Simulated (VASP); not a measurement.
# Si5GeN8 (Pm) in VASP: further runs

Runs on Si5GeN8. Level: PBE. Tasks: single point.

Everything below comes from runs of VASP 6.6.1. Logs are shortened: lines on timing, memory, paths and dates and some standing lists are left out, and cuts for length are marked.

### Step 1. The cell of the first run

It takes space group Pm (No. 6, monoclinic). The conventional cell has a = 7.661 Å, b = 2.934 Å, c = 7.684 Å, α = 90.00°, β = 119.81°, γ = 90.00°. Si (site symmetry m) has 4 N at 1.73 to 1.75 Å within 2.3 Å. Si (site symmetry m) has 4 N at 1.74 to 1.75 Å within 2.3 Å. Si (site symmetry m) has 4 N at 1.71 to 1.74 Å within 2.3 Å. Within 2.3 Å of Si (site symmetry m) lie 4 N at 1.73 to 1.75 Å. Within 2.3 Å of Si (site symmetry m) lie 4 N at 1.73 to 1.74 Å. Within 2.4 Å of Ge (site symmetry m) lie 4 N at 1.80 to 1.83 Å. N (site symmetry m) has 2 Si at 1.73 Å and 1 Ge at 1.82 Å within 2.3 Å. N (site symmetry m) has 3 Si at 1.73 to 1.74 Å within 2.3 Å.

### Step 2. Single point, PBE

INCAR

```
SYSTEM = Si5GeN8
ALGO = Normal ; EDIFF = 1E-6
ENCUT = 520 ; GGA = PE
ISIF = 2 ; ISMEAR = -1
LASPH = .True. ; LCHARG = .False.
LREAL = .False. ; LWAVE = .False.
NBANDS = 50 ; NELM = 60
PREC = Accurate ; SIGMA = 0.02
```

KPOINTS

```
k-points
0
Gamma
  4 8 4
  0 0 0
```

POSCAR

```
Si5GeN8
1.0
    7.6840586099      0.0000000000      0.0192181976
    0.0000000000      2.9336596970      0.0000000000
   -3.8253805351      0.0000000000      6.6371630379
Si Ge N
5 1 8
Direct
    0.5960149313      0.5000000000      0.8246653190
    0.8252418651      0.0000000000      0.2308554822
    0.7626880946      0.0000000000      0.5906712229
    0.2302028562      0.5000000000      0.4033002234
    0.4102940380      0.0000000000      0.1804082235
    0.1740772624      0.5000000000      0.7698423458
    0.3393680869      0.5000000000      0.6627707391
    0.6680317066      0.0000000000      0.3336950915
    0.6962538538      0.5000000000      0.6655428365
    0.6718766616      0.0000000000      0.9688236079
    0.0185942613      0.0000000000      0.6987911188
    0.9693734452      0.5000000000      0.2997166049
    0.2973023475      0.0000000000      0.3283879868
    0.3406805896      0.5000000000      0.0425291977
```

Potentials or basis: VASP PAW PBE potentials, release 64 (Si, Ge_d, N).

Command:

```
$ cat potpaw_PBE.64/Si/POTCAR potpaw_PBE.64/Ge_d/POTCAR potpaw_PBE.64/N/POTCAR > POTCAR
$ mpirun -np 1 vasp_std > vasp.out
```

OUTCAR:

```text
SYSTEM = Si5GeN8
   EDIFF = 1E-6
   ENCUT = 520
   GGA = PE
   ISIF = 2
   ISMEAR = -1
   LASPH = .True.
   LREAL = .False.
   NELM = 60
   PREC = Accurate

 ion  position               nearest neighbor table
   1  0.596  0.500  0.825-   7 1.73   9 1.74  10 1.75  10 1.75   3 3.05   3 3.05   4 3.05   2 3.08
                             2 3.08
   2  0.825  0.000  0.231-   8 1.74  10 1.75  12 1.75  12 1.75   5 3.02   3 3.02   1 3.08   1 3.08
                             4 3.08   4 3.08
   3  0.763  0.000  0.591-  11 1.71   8 1.73   9 1.74   9 1.74   5 2.96   2 3.02   1 3.05   1 3.05

   4  0.230  0.500  0.403-   7 1.73  13 1.74  13 1.74  12 1.75   1 3.05   5 3.05   5 3.05   2 3.08
                             2 3.08
   5  0.410  0.000  0.180-   8 1.73  14 1.73  14 1.73  13 1.74   3 2.96   2 3.02   4 3.05   4 3.05

   6  0.174  0.500  0.770-  11 1.80  11 1.80   7 1.82  14 1.83
   7  0.339  0.500  0.663-   1 1.73   4 1.73   6 1.82
   8  0.668  0.000  0.334-   3 1.73   5 1.73   2 1.74
   9  0.696  0.500  0.666-   1 1.74   3 1.74   3 1.74
  10  0.672  0.000  0.969-   2 1.75   1 1.75   1 1.75
  11  0.019  0.000  0.699-   3 1.71   6 1.80   6 1.80
  12  0.969  0.500  0.300-   4 1.75   2 1.75   2 1.75
  13  0.297  0.000  0.328-   5 1.74   4 1.74   4 1.74
  14  0.341  0.500  0.043-   5 1.73   5 1.73   6 1.83

  LATTYP: Found a simple monoclinic cell.
 ALAT       =     7.6606441916
 B/A-ratio  =     0.3829520891
 C/A-ratio  =     1.0030595927
 COS(beta)  =    -0.4971864853

  Lattice vectors:

 A1 = (  -3.8253805351,   0.0000000000,   6.6371630379)
 A2 = (   0.0000000000,  -2.9336596970,   0.0000000000)
 A3 = (   7.6840586099,   0.0000000000,   0.0192181976)

Analysis of symmetry for initial positions (statically):
=====================================================================
 Subroutine PRICEL returns:
 Original cell was already a primitive cell.

 Routine SETGRP: Setting up the symmetry group for a
 simple monoclinic supercell.

 Subroutine GETGRP returns: Found  2 space group operations
 (whereof  2 operations were pure point group operations)
 out of a pool of  4 trial point group operations.

The static configuration has the point symmetry C_1h.

Analysis of symmetry for dynamics (positions and initial velocities):
=====================================================================
 Subroutine PRICEL returns:
 Original cell was already a primitive cell.

 Routine SETGRP: Setting up the symmetry group for a
 simple monoclinic supercell.
[... 144 lines left out ...]
   ISMEAR =    -1;   SIGMA  =   0.02  broadening in eV -4-tet -1-fermi 0-gaus
   EFERMI_NEDOS =   21; number of points for ismear=-14 and -15
   IALGO  =     38    algorithm
   IMIX   =      4    mixing-type and parameters
     AMIX     =   0.40;   BMIX     =  1.00
     AMIX_MAG =   1.60;   BMIX_MAG =  1.00
  volume/ion in A,a.u.               =      10.70        72.22
  Fermi-wavevector in a.u.,A,eV,Ry     =   1.294045  2.445390 22.783656  1.674551
  Thomas-Fermi vector in A             =   2.425652
   LORBIT       =      0    0 simple, 1 ext, 2 COOP (PROOUT), +10 PAW based schemes
   GGA     = PE    functional components
   LHFCALC =     F    Hartree Fock is set to
   AEXX    =    0.0000 exact exchange contribution
   IVDW    =     0    specifies the selected vdW correction
   LEPSILON=     F    determine dielectric tensor
   LRPA    =     F    only Hartree local field effects (RPA)
 non-spin polarized calculation
  energy-cutoff  :      520.00
  volume of cell :      149.83
 maximum number of plane-waves:      4070
 NGX is ok and might be reduce to    60
   NGX = 29   NGY = 11   NGZ = 29

 number of electron      74.0000002 magnetization

 Free energy of the ion-electron system (eV)
  ---------------------------------------------------
  ext. energy  EPLUGINS =         0.00000000
  ---------------------------------------------------
  free energy    TOTEN  =      -110.95289446 eV

  energy without entropy =     -110.95289446  energy(sigma->0) =     -110.95289446

 E-fermi :   6.9446     XC(G=0): -10.8306

 val. band max:        6.4618610453   @ k =   0.0000   0.1250   0.0000
 cond. band min:      10.6097105010   @ k =   0.0000   0.0000   0.0000
 fundamental gap:      4.1478494557
 Fermi energy:         6.9446002956

 k-point     1 :       0.0000    0.0000    0.0000
  band No.  band energies     occupation
      1     -17.9940      2.00000
      2     -17.8521      2.00000
      3     -17.8356      2.00000
      4     -17.7311      2.00000
      5     -17.7037      2.00000
      6     -11.6776      2.00000
[... 1237 lines left out ...]
     48      14.5265      0.00000
     49      14.7610      0.00000

 [... further k-points ...]

 [bands above 49 left out]

------------------------ aborting loop because EDIFF is reached ----------------------------------------

  FORCE on cell =-STRESS in cart. coord.  units (eV):
  Direction    XX          YY          ZZ          XY          YZ          ZX
  --------------------------------------------------------------------------------------
  -------------------------------------------------------------------------------------
  Total        5.0209437      5.2189259      5.0314015      0.0000000      0.0000000      0.0295346
  in kB       53.6892648     55.8063009     53.8010908      0.0000000      0.0000000      0.3158156
  external PRESSURE =      54.4322188 kB  Pullay stress =       0.0000000 kB

 VOLUME and BASIS-vectors are now :
 -----------------------------------------------------------------------------
  energy-cutoff  :      520.00
  volume of cell :      149.83
      direct lattice vectors                 reciprocal lattice vectors
     7.684058610  0.000000000  0.019218198     0.129952233  0.000000000  0.074898980
     0.000000000  2.933659697  0.000000000     0.000000000  0.340871165  0.000000000
    -3.825380535  0.000000000  6.637163038    -0.000376282  0.000000000  0.150449909

 POSITION                                       TOTAL-FORCE (eV/Angst)
 -----------------------------------------------------------------------------------
      1.42516      1.46683      5.48489        -0.030931      0.000000      0.056404
      5.45810      0.00000      1.54809         0.020345      0.000000      0.034604
      3.60100      0.00000      3.93504        -0.064904      0.000000     -0.010304
      0.22612      1.46683      2.68119         0.032526      0.000000     -0.007856
      2.46259      0.00000      1.20528         0.013967      0.000000     -0.019621
     -1.60732      1.46683      5.11291        -0.014144      0.000000     -0.030166
      0.07237      1.46683      4.40544         0.077295      0.000000     -0.028436
      3.85668      0.00000      2.22763         0.019738      0.000000     -0.011627
      2.80410      1.46683      4.43070        -0.021198      0.000000      0.015091
      1.45662      0.00000      6.44315         0.013418      0.000000      0.036595
     -2.53026      0.00000      4.63835        -0.118253      0.000000     -0.047239
      6.30219      1.46683      2.00790         0.036985      0.000000      0.006449
      1.02828      0.00000      2.18528         0.014098      0.000000     -0.030032
      2.45512      1.46683      0.28882         0.021057      0.000000      0.036138
 -----------------------------------------------------------------------------------
    total drift:                               -0.000232      0.000000      0.000246

  FREE ENERGIE OF THE ION-ELECTRON SYSTEM (eV)
  ---------------------------------------------------
  free  energy   TOTEN  =      -110.9528944588 eV

  energy  without entropy=     -110.9528944588  energy(sigma->0) =     -110.95289446
```

OSZICAR:

```text
N       E                     dE             d eps       ncg     rms          rms(c)
DAV:   1     0.592214595944E+03    0.59221E+03   -0.35313E+04  6976   0.221E+03
DAV:   2    -0.273775184095E+02   -0.61959E+03   -0.57737E+03  6218   0.712E+02
DAV:   3    -0.121914808601E+03   -0.94537E+02   -0.93347E+02  5658   0.157E+02
DAV:   4    -0.127642446729E+03   -0.57276E+01   -0.57050E+01  6704   0.455E+01
DAV:   5    -0.127792549561E+03   -0.15010E+00   -0.14992E+00  6432   0.678E+00    0.286E+01
DAV:   6    -0.111005192421E+03    0.16787E+02   -0.58621E+01  7472   0.453E+01    0.123E+01
DAV:   7    -0.110998725216E+03    0.64672E-02   -0.39786E+00  6112   0.861E+00    0.622E+00
DAV:   8    -0.110952056010E+03    0.46669E-01   -0.24720E-01  7400   0.347E+00    0.198E+00
DAV:   9    -0.110950312661E+03    0.17433E-02   -0.50367E-02  7192   0.130E+00    0.329E-01
DAV:  10    -0.110952061965E+03   -0.17493E-02   -0.46424E-03  6480   0.387E-01    0.174E-01
DAV:  11    -0.110952784897E+03   -0.72293E-03   -0.99316E-04  5680   0.176E-01    0.516E-02
DAV:  12    -0.110952863296E+03   -0.78399E-04   -0.97950E-05  6384   0.596E-02    0.183E-02
DAV:  13    -0.110952886142E+03   -0.22846E-04   -0.39587E-05  5880   0.363E-02    0.758E-03
DAV:  14    -0.110952892062E+03   -0.59194E-05   -0.76065E-06  5960   0.161E-02    0.345E-03
DAV:  15    -0.110952894156E+03   -0.20948E-05   -0.24680E-06  4696   0.782E-03    0.223E-03
DAV:  16    -0.110952894459E+03   -0.30235E-06   -0.30055E-07  4176   0.356E-03
   1 F= -.11095289E+03 E0= -.11095289E+03  d E =-.553918E-12
```

stdout:

```text
POSCAR found type information on POSCAR SiGeN
 POSCAR found :  3 types and      14 ions
 scaLAPACK will be used
 LDA part: xc-table for (Slater+PW92), standard interpolation
 POSCAR, INCAR and KPOINTS ok, starting setup
 FFT: planning ... GRIDC
 FFT: planning ... GRID_SOFT
 FFT: planning ... GRID
 WAVECAR not read
 entering main loop
```

Run time: 5.2 min. Hardware: 1 thread of AMD EPYC 9R45 (Zen 5), shared host; peak memory 0.42 GiB.

What came out:

```yaml
Free_energy: -110.9529 eV
Pressure: 5.4 GPa
Largest_force: 0.127 eV/Å
Band_gap_on_the_k_mesh: 4.15 eV, indirect (least direct gap 4.28 eV)
```

Forces on the atoms (eV/Å):
```
Si  -0.031  0.000  0.056
Si   0.020  0.000  0.035
Si  -0.065  0.000 -0.010
Si   0.033  0.000 -0.008
Si   0.014  0.000 -0.020
Ge  -0.014  0.000 -0.030
N    0.077  0.000 -0.028
N    0.020  0.000 -0.012
N   -0.021  0.000  0.015
N    0.013  0.000  0.037
N   -0.118  0.000 -0.047
N    0.037  0.000  0.006
N    0.014  0.000 -0.030
N    0.021  0.000  0.036
```

Levels at points of the mesh, in eV from the valence-band top:
```
           k point  band 35  band 36  band 37  band 38  band 39  band 40
(0.00, 0.00, 0.00)    -0.42    -0.39    -0.14     4.15     4.33     4.70
(0.50, 0.00, 0.00)    -0.71    -0.31    -0.17     4.47     4.69     4.75
(0.00, 0.50, 0.00)    -1.43    -1.32    -1.21     4.45     4.65     4.74
(0.50, 0.50, 0.00)    -1.33    -1.05    -1.01     4.63     4.90     5.41
(0.00, 0.00, 0.50)    -0.73    -0.32    -0.17     4.22     4.64     4.80
(0.50, 0.00, 0.50)    -0.70    -0.32    -0.17     4.44     4.59     4.87
(0.00, 0.50, 0.50)    -1.39    -1.03    -0.98     4.64     4.79     5.70
(0.50, 0.50, 0.50)    -1.39    -1.01    -0.89     4.30     4.66     5.75
```

A k mesh can miss the band edges. Expect the measured gap to be larger: semilocal functionals such as PBE lack the derivative discontinuity.

### Step 3. Single point, PBE

This run uses another cell than the first one, of 10.96 Å³/atom, 1.024 times its volume.

INCAR

```
SYSTEM = Si5GeN8
  PREC = Accurate
  ENCUT = 520
  EDIFF = 1E-7
  ISMEAR = -1
  SIGMA = 0.02
  LREAL = .FALSE.
  LASPH = .TRUE.
  NELM = 60
  ALGO = Normal
  ISIF = 2
  LWAVE = .FALSE.
  LCHARG = .FALSE.
  GGA = PE
  NBANDS = 50
```

KPOINTS

```
Automatic mesh
0
G
  4 8 4
  0 0 0
```

POSCAR

```
Si5GeN8
1.0
    7.7452852121      0.0000000000      0.0213409841
    0.0000000000      2.9562002007      0.0000000000
   -3.8541607717      0.0000000000      6.6904069727
Si Ge N
5 1 8
Direct
    0.5959373022      0.5000000000      0.8250250649
    0.8256933671      0.0000000000      0.2311292001
    0.7618326046      0.0000000000      0.5903891455
    0.2306592243      0.5000000000      0.4032887655
    0.4106399175      0.0000000000      0.1803257234
    0.1735297722      0.5000000000      0.7695719511
    0.3395760944      0.5000000000      0.6626327531
    0.6681916248      0.0000000000      0.3337052630
    0.6957194146      0.5000000000      0.6654684739
    0.6723204014      0.0000000000      0.9691317950
    0.0175569402      0.0000000000      0.6989125980
    0.9698030072      0.5000000000      0.2996169027
    0.2973616713      0.0000000000      0.3280493218
    0.3411786582      0.5000000000      0.0427530420
```

Potentials or basis: VASP PAW PBE potentials, release 64 (Si, Ge_d, N).

Command:

```
$ cat potpaw_PBE.64/Si/POTCAR potpaw_PBE.64/Ge_d/POTCAR potpaw_PBE.64/N/POTCAR > POTCAR
$ mpirun -np 1 vasp_std > vasp.out
```

Wall time 5.7 min (1 thread of AMD EPYC 9R45 (Zen 5), shared host); peak memory 0.43 GiB.

Results (log left out):

```yaml
Free_energy: -111.0127 eV
Pressure: -0.3 GPa
Largest_force: 0.041 eV/Å
Band_gap_on_the_k_mesh: 3.93 eV, indirect (least direct gap 4.06 eV)
```

Forces on the atoms (eV/Å):
```
Si   0.003  0.000 -0.003
Si  -0.002  0.000  0.000
Si   0.008  0.000  0.002
Si  -0.004  0.000 -0.001
Si  -0.002  0.000  0.003
Ge  -0.016  0.000 -0.006
N   -0.022  0.000  0.011
N   -0.001  0.000 -0.001
N    0.000  0.000  0.001
N    0.000  0.000  0.001
N    0.036  0.000  0.019
N    0.003  0.000 -0.001
N    0.002  0.000 -0.003
N   -0.005  0.000 -0.022
```

Levels at points of the mesh, in eV from the valence-band top:
| k point | band 34 | band 35 | band 36 | band 37 | band 38 | band 39 | band 40 | band 41 |
| --- | --- | --- | --- | --- | --- | --- | --- | --- |
| (0.00, 0.00, 0.00) | -1.02 | -0.42 | -0.39 | -0.13 | 3.93 | 4.21 | 4.55 | 4.68 |
| (0.50, 0.00, 0.00) | -1.35 | -0.69 | -0.30 | -0.16 | 4.33 | 4.57 | 4.62 | 5.02 |
| (0.00, 0.50, 0.00) | -1.52 | -1.38 | -1.28 | -1.17 | 4.35 | 4.57 | 4.66 | 4.75 |
| (0.50, 0.50, 0.00) | -1.40 | -1.29 | -1.02 | -0.98 | 4.50 | 4.78 | 5.24 | 5.74 |
| (0.00, 0.00, 0.50) | -1.21 | -0.71 | -0.32 | -0.16 | 4.04 | 4.53 | 4.69 | 4.85 |
| (0.50, 0.00, 0.50) | -1.25 | -0.68 | -0.31 | -0.16 | 4.30 | 4.48 | 4.73 | 4.96 |
| (0.00, 0.50, 0.50) | -1.41 | -1.35 | -1.00 | -0.95 | 4.51 | 4.66 | 5.53 | 5.66 |
| (0.50, 0.50, 0.50) | -1.43 | -1.34 | -0.98 | -0.86 | 4.14 | 4.55 | 5.63 | 5.66 |
